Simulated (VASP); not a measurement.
System: FeIBr, a slab with vacuum.

```
Fe Br I
1.0
     3.73419    0.00000    0.00000
    -1.86710    3.23390    0.00000
     0.00000    0.00000   30.04008
Fe Br I
1 1 1
Cartesian
  0.0000 0.0000 9.0306
  0.0000 2.1559 10.3657
  1.8671 1.0780 7.6037
```

Program: VASP 6.6.1. Alike in all runs: task single point; no spin polarisation; cell as given; k mesh 12 × 12 × 1; cutoff (eV) 520.

Question: Order these runs on this cell by their band gap on the k mesh, lowest first.
A. level PBE; potentials or basis VASP PAW PBE potentials, release 64 (Fe, Br, I); smearing fermi-dirac 0.02 eV
B. level LDA; potentials or basis VASP PAW LDA potentials, release 64 (Fe, Br, I); smearing gaussian 0.01 eV
C. level r2SCAN; potentials or basis VASP PAW PBE potentials, release 64 (Fe, Br, I); smearing gaussian 0.01 eV

Answer: B (0.47 eV), A (0.68 eV), C (1.47 eV).

Caveats: spin-orbit coupling is left out, which moves the levels of the heavy elements; the run has no spin polarisation.

A k mesh can miss the band edges.

Wall-clock times with 3 atoms in the input: LDA single point, 2.2 min; PBE single point, 2.4 min; r2SCAN single point, 7.5 min. They ran on one MPI rank of Intel Xeon 6975P-C (Granite Rapids). This isn't a like-for-like benchmark. The hosts were shared with other jobs, which can slow a run.
